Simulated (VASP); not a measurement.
**MgPd: elastic constants with PBEsol**

MgPd:

```
CELL_PARAMETERS angstrom
3.09654 0.00000 0.00000
0.00000 3.09654 0.00000
0.00000 0.00000 3.09654
ATOMIC_POSITIONS crystal
Mg 0.00000 0.00000 0.00000
Pd 0.50000 0.50000 0.50000
```

```json
{"Program": "VASP 6.6.1", "Task": "elastic constants", "Functional": "PBEsol", "Potentials or basis": "VASP PAW PBE potentials, release 64 (Mg, Pd)", "Cutoff": "600 eV", "k mesh": "14 × 14 × 14", "Occupations": "fermi-dirac, width 0.05 eV", "Spin": "no spin polarisation", "Dipole correction": "no", "Ions in elastic constants": "relaxed", "Further INCAR settings": "ALGO = Normal; EDIFF = 1e-08; NBANDS = 13; IBRION = 6; POTIM = 0.015; NSW = 1; ISIF = 3"}
```

```json
{"Elastic constants C11, C12, C44": "145, 121, 82 GPa", "Voigt bulk modulus": "129 GPa", "Highest phonon frequency at Γ": "270 cm⁻¹"}
```

Phonon frequencies in cm⁻¹ (negative: imaginary):
```tsv
q point	frequencies
(0.000, 0.000, 0.000)	0 0 0 270 270 270
```

Elastic tensor in Voigt notation (GPa, in the Cartesian axes of the cell as first typed):
```
145 121 121   0   0   0
121 145 121   0   0   0
121 121 145   0   0   0
  0   0   0  82   0   0
  0   0   0   0  82   0
  0   0   0   0   0  82
```

Clamped-ion elastic tensor (GPa):
```
145 121 121   0   0   0
121 145 121   0   0   0
121 121 145   0   0   0
  0   0   0  82   0   0
  0   0   0   0  82   0
  0   0   0   0   0  82
```

It took 16 min on 1 thread of Intel(R) Xeon(R) 6975P-C (Granite Rapids), on a shared host, peak memory 0.75 GiB.

Pressure term: the cell is under a pressure of 5.1 GPa, the mean of the first three numbers on OUTCAR's first "in kB" line. By the convention of its IBRION = 6 tables, VASP leaves the pressure out of the nine constants of the upper-left block (C11, C12, …, C33). The slopes of stress against strain, which give the moduli and decide stability, include it. So 5.1 GPa was added to those nine, and the others, such as C44, are unchanged. That makes C11 145 GPa in place of 140, and the Voigt bulk modulus 129 GPa in place of 124.

Caveat: the cell is under stress, which shifts elastic constants; the PAW data sets were made with another functional, which shifts forces and pressure a little.
